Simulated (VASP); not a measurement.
# Zn (P6_3/mmc) in VASP: settings compared

Aim: see how the results for Zn move with the level of theory and the settings. Levels: HF, HSE06. Tasks: relaxation of cell and atoms, single point.

Program: VASP 6.6.1. These are calculated values, not measurements. Logs are shortened: lines on timing, memory, paths and dates and some standing lists are left out, and cuts for length are marked.

### Step 1. The cell of the first run

Symmetry: P6_3/mmc, No. 194, hexagonal system. The conventional cell has a = 2.670 Å, b = 2.670 Å, c = 4.966 Å, α = 90.00°, β = 90.00°, γ = 120.00°. Within 3.5 Å of Zn (site symmetry -6m2) lie 12 Zn at 2.67 to 2.92 Å.

### Step 2. Relaxation of cell and atoms, HF

POSCAR

```
Zn
1.0
    2.6700000000      0.0000000000      0.0000000000
   -1.3350000000      2.3122878281      0.0000000000
    0.0000000000      0.0000000000      4.9660000000
Zn
2
Direct
    0.6666666667      0.3333333333      0.7500000000
    0.3333333333      0.6666666667      0.2500000000
```

INCAR.step1

```
PREC = Accurate
ENCUT = 600
EDIFF = 1E-5
ISMEAR = -1
SIGMA = 0.05
LREAL = F
LASPH = T
NELM = 60
ALGO = Normal
LWAVE = T
LCHARG = F
GGA = PE
NBANDS = 19
```

INCAR.step2

```
PREC = Accurate
ENCUT = 600
EDIFF = 1E-6
ISMEAR = -1
SIGMA = 0.05
LREAL = F
LASPH = T
NELM = 60
ALGO = Normal
ISIF = 3
LWAVE = F
LCHARG = F
GGA = PE
LHFCALC = T
AEXX = 1.0
ALDAC = 0.0
AGGAC = 0.0
PRECFOCK = Normal
IBRION = 2
NSW = 60
EDIFFG = -0.01
ISTART = 1
```

KPOINTS

```
Automatic mesh
0
Gamma
  6 6 3
```

Potentials or basis: VASP PAW PBE potentials, release 64 (Zn).

Run with:

```bash
$ cat potpaw_PBE.64/Zn/POTCAR > POTCAR
$ cp INCAR.step1 INCAR
$ mpirun -np 1 vasp_std > vasp.out
$ cp INCAR.step2 INCAR
$ mpirun -np 1 vasp_std > vasp.out
```

OUTCAR:

```text
PREC = Accurate
   ENCUT = 600
   EDIFF = 1E-6
   ISMEAR = -1
   LREAL = F
   LASPH = T
   NELM = 60
   ISIF = 3
   GGA = PE
   LHFCALC = T
   AEXX = 1.0
   PRECFOCK = Normal
   IBRION = 2
   NSW = 60
   EDIFFG = -0.01
   ISTART = 1

 ion  position               nearest neighbor table
   1  0.667  0.333  0.750-   2 2.92   2 2.92   2 2.92   2 2.92   2 2.92   2 2.92
   2  0.333  0.667  0.250-   1 2.92   1 2.92   1 2.92   1 2.92   1 2.92   1 2.92

  LATTYP: Found a hexagonal cell.
 ALAT       =     2.6700000000
 C/A-ratio  =     1.8599250936

  Lattice vectors:

 A1 = (   2.6700000000,   0.0000000000,   0.0000000000)
 A2 = (  -1.3350000000,   2.3122878281,   0.0000000000)
 A3 = (   0.0000000000,   0.0000000000,   4.9660000000)

Analysis of symmetry for initial positions (statically):
=====================================================================
 Subroutine PRICEL returns:
 Original cell was already a primitive cell.

 Routine SETGRP: Setting up the symmetry group for a
 hexagonal supercell.

 Subroutine GETGRP returns: Found 24 space group operations
 (whereof 12 operations were pure point group operations)
 out of a pool of 24 trial point group operations.

The static configuration has the point symmetry D_3d.
 The point group associated with its full space group is D_6h.

Analysis of symmetry for dynamics (positions and initial velocities):
=====================================================================
 Subroutine PRICEL returns:
 Original cell was already a primitive cell.

 Routine SETGRP: Setting up the symmetry group for a
 hexagonal supercell.

 Subroutine GETGRP returns: Found 24 space group operations
 (whereof 12 operations were pure point group operations)
 out of a pool of 24 trial point group operations.

The dynamic configuration has the point symmetry D_3d.
 The point group associated with its full space group is D_6h.

 Subroutine INISYM returns: Found 24 space group operations
 (whereof 12 operations are pure point group operations),
 and found     1 'primitive' translations

----------------------------------------------------------------------------------------

                                     Primitive cell

  volume of cell :      30.6591

  direct lattice vectors                    reciprocal lattice vectors
     2.670000000  0.000000000  0.000000000     0.374531835  0.216236056  0.000000000
    -1.335000000  2.312287828  0.000000000     0.000000000  0.432472112  0.000000000
     0.000000000  0.000000000  4.966000000     0.000000000  0.000000000  0.201369311

  length of vectors
     2.670000000  2.670000000  4.966000000     0.432472112  0.432472112  0.201369311

  position of ions in fractional coordinates (direct lattice)
     0.666666667  0.333333333  0.750000000
     0.333333333  0.666666667  0.250000000

  ion indices of the primitive-cell ions
   primitive index   ion index
                 1           1
                 2           2

----------------------------------------------------------------------------------------

 KPOINTS: Automatic mesh

Automatic generation of k-mesh.
 Grid dimensions read from file:
 generate k-points for:    6    6    3

 Generating k-lattice:

  Cartesian coordinates                     Fractional coordinates (reciprocal lattice)
     0.062421973  0.036039343  0.000000000     0.166666667  0.000000000  0.000000000
     0.000000000  0.072078685  0.000000000     0.000000000  0.166666667  0.000000000
     0.000000000  0.000000000  0.067123104     0.000000000  0.000000000  0.333333333

  Length of vectors
     0.072078685  0.072078685  0.067123104

  Shift w.r.t. Gamma in fractional coordinates (k-lattice)
     0.000000000  0.000000000  0.000000000

 Subroutine IBZKPT returns following result:
 ===========================================

 Found     14 irreducible k-points:

 Following reciprocal coordinates:
            Coordinates               Weight
  0.000000  0.000000  0.000000      1.000000
  0.166667  0.000000  0.000000      6.000000
  0.333333  0.000000  0.000000      6.000000
  0.500000  0.000000  0.000000      3.000000
  0.166667  0.166667  0.000000      6.000000
  0.333333  0.166667  0.000000     12.000000
  0.333333  0.333333  0.000000      2.000000
  0.000000  0.000000  0.333333      2.000000
  0.166667  0.000000  0.333333     12.000000
  0.333333  0.000000  0.333333     12.000000
  0.500000  0.000000  0.333333      6.000000
  0.166667  0.166667  0.333333     12.000000
  0.333333  0.166667  0.333333     24.000000
  0.333333  0.333333  0.333333      4.000000
   k-points           NKPTS =     14   k-points in BZ     NKDIM =    108   number of bands    NBANDS=     16
   number of dos      NEDOS =    301   number of ions     NIONS =      2
   total plane-waves  NPLWV =  23040
   dimension x,y,z NGX =    24 NGY =   24 NGZ =   40
   dimension x,y,z NGXF=    48 NGYF=   48 NGZF=   80
   ions per type =               2
   NGX,Y,Z   is equivalent  to a cutoff of  14.94, 14.94, 13.39 a.u.
   NGXF,Y,Z  is equivalent  to a cutoff of  29.89, 29.89, 26.78 a.u.
 SYSTEM =  unknown system
   PREC   = accura    normal or accurate (medium, high low for compatibility)
   ISTART =      1    job   : 0-new  1-cont  2-samecut
   ICHARG =      0    charge: 1-file 2-atom 10-const
   ISPIN  =      1    spin polarized calculation?
   LNONCOLLINEAR =      F non collinear calculations
   LSORBIT =      F    spin-orbit coupling
   LASPH  =      T    aspherical Exc in radial PAW
   ENCUT  =  600.0 eV  44.10 Ry    6.64 a.u.   5.33  5.33  9.92*2*pi/ulx,y,z
   NELM   =     60;   NELMIN=  2; NELMDL=  0     # of ELM steps
   EDIFF  = 0.1E-05   stopping-criterion for ELM
   LREAL  =      F    real-space projection
   EDIFFG = -.1E-01   stopping-criterion for IOM
   NSW    =     60    number of steps for IOM
   IBRION =      2    ionic relax: 0-MD 1-quasi-New 2-CG
   NFREE  =      1    steps in history (QN), initial steepest desc. (CG)
   ISIF   =      3    stress and relaxation
   ISYM   =      3    0-nonsym 1-usesym 2-fastsym
   POTIM  = 0.5000    time-step for ionic-motion
   TEBEG  =    0.0;   TEEND  =   0.0 temperature during run
   PSTRESS=    0.0 pullay stress
   NELECT =      24.0000    total number of electrons
   NUPDOWN=      -1.0000    fix difference up-down
   EMIN   =  10.00;   EMAX   =-10.00  energy-range for DOS
   EFERMI =   0.00;   METHOD = LEGACY
   ISMEAR =    -1;   SIGMA  =   0.05  broadening in eV -4-tet -1-fermi 0-gaus
   EFERMI_NEDOS =   21; number of points for ismear=-14 and -15
   IALGO  =     38    algorithm
   IMIX   =      1    mixing-type and parameters
     AMIX     =   0.40;   BMIX     =  1.00
     AMIX_MAG =   1.60;   BMIX_MAG =  1.00
  volume/ion in A,a.u.               =      15.33       103.45
  Fermi-wavevector in a.u.,A,eV,Ry     =   1.508778  2.851177 30.972445  2.276410
  Thomas-Fermi vector in A             =   2.619187
   LORBIT       =      0    0 simple, 1 ext, 2 COOP (PROOUT), +10 PAW based schemes
   GGA     = PE    functional components
   LHFCALC =     T    Hartree Fock is set to
   PRECFOCK=normal    Normal, Fast or Accurate (Low or Medium for compatibility)
   ENCUT4O =  -1.0   cutoff for four orbital integrals eV
   NKREDX  =     1    reduce k-point grid by
   NKREDY  =     1    reduce k-point grid by
   NKREDZ  =     1    reduce k-point grid by
   AEXX    =    1.0000 exact exchange contribution
   HFSCREEN=    0.0000 screening length (either q_TF or 0.3 A-1)
   HFSCREENC=   0.0000 screening length for correlation (either q_TF or 0.3 A-1)
   ENCUTFOCK=  -1.0 apply spherical cutoff to Coloumb kernel
   IVDW    =     0    specifies the selected vdW correction
   LEPSILON=     F    determine dielectric tensor
   LRPA    =     F    only Hartree local field effects (RPA)
 conjugate gradient relaxation of ions
 non-spin polarized calculation
  energy-cutoff  :      600.00
  volume of cell :       30.66
 maximum number of plane-waves:      1051
 NGX is ok and might be reduce to    24

--------------------------------------- Ionic step        1  -------------------------------------------

 number of electron      24.0000003 magnetization

 Free energy of the ion-electron system (eV)
  ---------------------------------------------------
  ext. energy  EPLUGINS =         0.00000000
  ---------------------------------------------------
  free energy    TOTEN  =        -1.79869899 eV

  energy without entropy =       -1.79741538  energy(sigma->0) =       -1.79805719

------------------------ aborting loop because EDIFF is reached ----------------------------------------

  FORCE on cell =-STRESS in cart. coord.  units (eV):
  Direction    XX          YY          ZZ          XY          YZ          ZX
  --------------------------------------------------------------------------------------
  -------------------------------------------------------------------------------------
  Total        1.6219909      1.6219909      3.2574873      0.0000000      0.0000000      0.0000000
  in kB       84.7615973     84.7615973    170.2289608      0.0000000      0.0000000      0.0000000
  external PRESSURE =     113.2507185 kB  Pullay stress =       0.0000000 kB

 VOLUME and BASIS-vectors are now :
 -----------------------------------------------------------------------------
  energy-cutoff  :      600.00
  volume of cell :       30.66
      direct lattice vectors                 reciprocal lattice vectors
     2.670000000  0.000000000  0.000000000     0.374531835  0.216236056  0.000000000
    -1.335000000  2.312287828  0.000000000     0.000000000  0.432472112  0.000000000
     0.000000000  0.000000000  4.966000000     0.000000000  0.000000000  0.201369311
[... 181 lines left out ...]
 POSITION                                       TOTAL-FORCE (eV/Angst)
 -----------------------------------------------------------------------------------
      1.38601      0.80021      4.06838        -0.000000      0.000000     -0.000000
     -0.00000      1.60043      1.35613         0.000000     -0.000000      0.000000
 -----------------------------------------------------------------------------------
    total drift:                               -0.000000      0.000000     -0.000000

  FREE ENERGIE OF THE ION-ELECTRON SYSTEM (eV)
  ---------------------------------------------------
  free  energy   TOTEN  =        -1.9905931487 eV

  energy  without entropy=       -1.9893095386  energy(sigma->0) =       -1.98995134

--------------------------------------- Ionic step        7  -------------------------------------------

 number of electron      23.9999999 magnetization

 Free energy of the ion-electron system (eV)
  ---------------------------------------------------
  ext. energy  EPLUGINS =         0.00000000
  ---------------------------------------------------
  free energy    TOTEN  =        -1.99060797 eV

  energy without entropy =       -1.98932436  energy(sigma->0) =       -1.98996617

 E-fermi :   4.2703     XC(G=0):   0.0000

 val. band max:        2.9699942636   @ k =   0.3333   0.3333   0.0000
 cond. band min:       4.2703466703   @ k =   0.3333   0.3333   0.0000
 fundamental gap:      1.3003524066
 Fermi energy:         4.2703466441

 k-point     1 :       0.0000    0.0000    0.0000
  band No.  band energies     occupation
      1     -15.4657      2.00000
      2     -15.3769      2.00000
      3     -15.1190      2.00000
      4     -15.1186      2.00000
      5     -15.0963      2.00000
      6     -15.0961      2.00000
[... 8 lines left out ...]
     15      22.6048      0.00000
     16      25.8382      0.00000
[... 267 lines left out ...]
 POSITION                                       TOTAL-FORCE (eV/Angst)
 -----------------------------------------------------------------------------------
      1.38657      0.80054      4.07140        -0.000000      0.000000     -0.000000
     -0.00000      1.60108      1.35713         0.000000     -0.000000      0.000000
 -----------------------------------------------------------------------------------
    total drift:                               -0.000000      0.000000     -0.000000

  FREE ENERGIE OF THE ION-ELECTRON SYSTEM (eV)
  ---------------------------------------------------
  free  energy   TOTEN  =        -1.9906079717 eV

  energy  without entropy=       -1.9893243613  energy(sigma->0) =       -1.98996617

 reached required accuracy - stopping structural energy minimisation
```

Wall time 1.9 h (1 thread of Intel Xeon 6975P-C (Granite Rapids), shared host); peak memory 0.18 GiB.

Results:

| Property | Result |
| --- | --- |
| Free energy | -1.9906 eV |
| Relaxed volume | 18.08 Å³/atom |
| Relaxed cell | a = 2.773 Å, b = 2.773 Å, c = 5.429 Å, α = 90.00°, β = 90.00°, γ = 120.00° |
| Space group after relaxing (to 0.1 Å) | P6_3/mmc (No. 194) |
| Energy gained by relaxing | 96.0 meV/atom |
| Ionic steps | 7 |
| Pressure after relaxing | 0.0 GPa |
| Band gap on the k mesh | zero (bands 12 and 13 overlap by 8.64 eV) |

The path:
| step | energy change (eV) | largest force (eV/Å) | pressure (GPa) | volume (Å³) |
| --- | --- | --- | --- | --- |
| 1 | 0.0000 | 0.0000 | 11.33 | 30.66 |
| 2 | -0.1891 | 0.0000 | 0.46 | 35.71 |
| 3 | -0.1905 | 0.0000 | -0.45 | 36.35 |
| 4 | -0.1906 | 0.0000 | -0.16 | 36.23 |
| 5 | -0.1919 | 0.0000 | 0.06 | 36.10 |
| 6 | -0.1919 | 0.0000 | 0.09 | 36.10 |
| 7 | -0.1919 | 0.0000 | -0.04 | 36.15 |

Final structure:
```xyz
2
Lattice="2.7731 0.0000 0.0000 -1.3866 2.4016 0.0000 0.0000 0.0000 5.4285" Properties=species:S:1:pos:R:3 pbc="T T T"
Zn    1.3866    0.8005    4.0714
Zn    0.0000    1.6011    1.3571
```

Caveat: the k points lie up to 0.44 Å⁻¹ apart in the final cell, too coarse for converged energies and pressures of a metal; the volume moved by over 15 % at a fixed basis, so the end points are rough; the PAW data sets were made with another functional, which shifts forces and pressure a little. Zero-point motion and thermal expansion aren't in these numbers.

### Step 3. Single point, HSE06

This run uses another cell than the first one, of 16.25 Å³/atom.

POSCAR

```
Zn
1.0
    2.7223662359      0.0000000000      0.0000000000
   -1.3611831179      2.3576383187      0.0000000000
    0.0000000000      0.0000000000      5.0633972761
Zn
2
Direct
    0.6666666667      0.3333333333      0.7500000000
    0.3333333333      0.6666666667      0.2500000000
```

INCAR.step1

```
SYSTEM = Zn
ALGO = Normal ; EDIFF = 1E-5
ENCUT = 520 ; GGA = PE
ISIF = 2 ; ISMEAR = -1
KPAR = 2 ; LASPH = .TRUE.
LCHARG = .FALSE. ; LREAL = .FALSE.
LWAVE = .TRUE. ; NBANDS = 19
NELM = 60 ; PREC = Accurate
SIGMA = 0.05
```

INCAR.step2

```
SYSTEM = Zn
ALGO = Normal ; EDIFF = 1E-6
ENCUT = 520 ; GGA = PE
HFSCREEN = 0.2079 ; ISIF = 2
ISMEAR = -1 ; ISTART = 1
KPAR = 2 ; LASPH = .TRUE.
LCHARG = .FALSE. ; LHFCALC = .TRUE.
LREAL = .FALSE. ; LWAVE = .FALSE.
NBANDS = 19 ; NELM = 60
PREC = Accurate ; PRECFOCK = Normal
SIGMA = 0.05
```

KPOINTS

```
k-points
0
G
  8 8 4
  0 0 0
```

Potentials or basis: VASP PAW PBE potentials, release 64 (Zn).

Run with:

```bash
$ cat potpaw_PBE.64/Zn/POTCAR > POTCAR
$ cp INCAR.step1 INCAR
$ mpirun -np 2 vasp_std > vasp.out
$ cp INCAR.step2 INCAR
$ mpirun -np 2 vasp_std > vasp.out
```

Run time: 61 min. Hardware: 2 MPI ranks of Intel Xeon Platinum 8259CL at 2.50GHz (Skylake/Cascade Lake), shared host; peak memory 0.25 GiB.

Results (log left out):

```yaml
Free_energy: -2.4685 eV
Pressure: -4.0 GPa
Band_gap_on_the_k_mesh: zero (bands 12 and 13 overlap by 4.91 eV)
```

Stress tensor (GPa, compression positive):
```
-3.29  0.00  0.00
 0.00 -3.29  0.00
 0.00  0.00 -5.56
```

Levels at points of the mesh, in eV from the Fermi level:
| k point | band 10 | band 11 | band 12 | band 13 | band 14 | band 15 |
| --- | --- | --- | --- | --- | --- | --- |
| (0.00, 0.00, 0.00) | -9.09 | -9.09 | -3.54 | -3.45 | 14.22 | 17.65 |
| (0.50, 0.00, 0.00) | -8.87 | -2.88 | -2.30 | 3.07 | 4.06 | 4.51 |
| (0.00, 0.00, 0.50) | -9.17 | -8.87 | -8.87 | 5.05 | 5.05 | 19.29 |
| (0.50, 0.00, 0.50) | -8.88 | -1.81 | -1.81 | 0.32 | 0.32 | 10.78 |

Caveat: the cell stands under tension; the PAW data sets were made with another functional, which shifts forces and pressure a little.

The gap in the log of VASP goes by the Fermi energy; the results here count the filled bands.